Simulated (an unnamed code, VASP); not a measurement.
**Two plane-wave programs on PtSeO**

```
CELL_PARAMETERS angstrom
3.43791 0.00000 0.00000
-1.71896 2.97732 0.00000
0.00000 0.00000 29.29638
ATOMIC_POSITIONS crystal
Pt 0.00000 0.00000 0.31146
O 0.33333 0.66667 0.34347
Se 0.66667 0.33333 0.26669
```

Alike in both runs: task single point; functional PBE; k mesh 12 × 12 × 1; no spin polarisation.

|  | VASP | unnamed code |
| --- | --- | --- |
| version | VASP 6.6.1 | unnamed code |
| potentials or method | VASP PAW PBE potentials, release 64 (Pt, O, Se) | plane waves, PAW |
| plane-wave cutoff (eV) | 520 | 420 |
| occupations | gaussian, width 0.01 eV | fixed |
| valence electrons in the cell | 22 | 40 |

|  | VASP | unnamed code | unnamed code less VASP |
| --- | --- | --- | --- |
| gap on the k mesh at the Fermi level (eV) | 0.81 | 0.82 | +0.012 |
| rms of the force components (eV/Å) | 0.147 | 0.142 | -0.0052 |

Atom by atom the forces differ by 0.008 eV/Å (rms over components). VASP's potentials hold 22 valence electrons a cell and the unnamed code's 40, so a difference there can come from the potentials and not from the codes.

Spin-orbit coupling is off throughout.

Cost of the runs:

|  | VASP | unnamed code |
| --- | --- | --- |
| wall time | not given | 9.9 s |
| run on | 1 core | 2 threads |
| processor | virtual AMD Turin | Arm Neoverse V1 |
| launch command | `mpirun -np 1 vasp_std > vasp.out` | `dft run input.yaml --threads 2 --pin off --max-ram 2764MiB --backend cpu --events-out ev --progress --plain --runs-dir out` |

Each run was timed once on a host shared with other jobs, which can slow it. A time includes anything else that the run computed. The unnamed code was a development build.
